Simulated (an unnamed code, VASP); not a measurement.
## SnO2 in VASP and in the unnamed code

```
Sn O
1.0
     4.76866    0.00000    0.00000
     0.00000    4.77007    0.00000
     0.00000    0.00000    3.34046
Sn O
2 4
Direct
  0.50000 0.50000 0.50000
  0.00000 0.00000 0.00000
  0.30757 0.30763 0.00000
  0.80757 0.19237 0.50000
  0.19243 0.80763 0.50000
  0.69243 0.69237 0.00000
```

Change from the starting cell: strain along c alone, the other axes held, atoms relaxed: +4.0 %.

Alike in both runs: functional PBEsol; k mesh 6 × 6 × 8; occupations gaussian, width 0.02 eV; no spin polarisation.

The unnamed code relaxed the structure, and its values are those at the end. VASP's run is a single point on that final structure, the one shown.

|  | VASP | unnamed code |
| --- | --- | --- |
| version | VASP 6.6.1 | unnamed code |
| potentials or method | VASP PAW PBE potentials, release 64 (Sn_d, O) | scalar-relativistic, plane waves, PAW |
| plane-wave cutoff (eV) | 520 | 420 |
| valence electrons in the cell | 52 | 52 |

```tsv
	VASP	unnamed code	unnamed code less VASP
gap on the k mesh at the Fermi level (eV)	0.37	0.38	+0.007
least direct gap on the mesh (eV)	0.37	0.38	+0.007
pressure (GPa)	-7.7	-8.1	-0.47
```

VASP's potentials were made for PBE, not for PBEsol. The unnamed code's warnings: stress scf threshold loose.

How long it took:

|  | VASP | unnamed code |
| --- | --- | --- |
| wall time | not given | 21 s |
| run on | 1 core | 1 thread |
| processor | AMD EPYC 9R45 (Zen 5) | Arm Neoverse V2 |
| launch command | `mpirun -np 1 vasp_std > vasp.out` | `dft run input.yaml --threads 1 --pin off --max-ram 2560MiB --backend cpu --events-out ev --progress --plain --runs-dir out` |

Each run was timed once on a shared host, so it is rough. The unnamed code's time covers its whole relaxation, of 3 steps. The unnamed code was a development build.
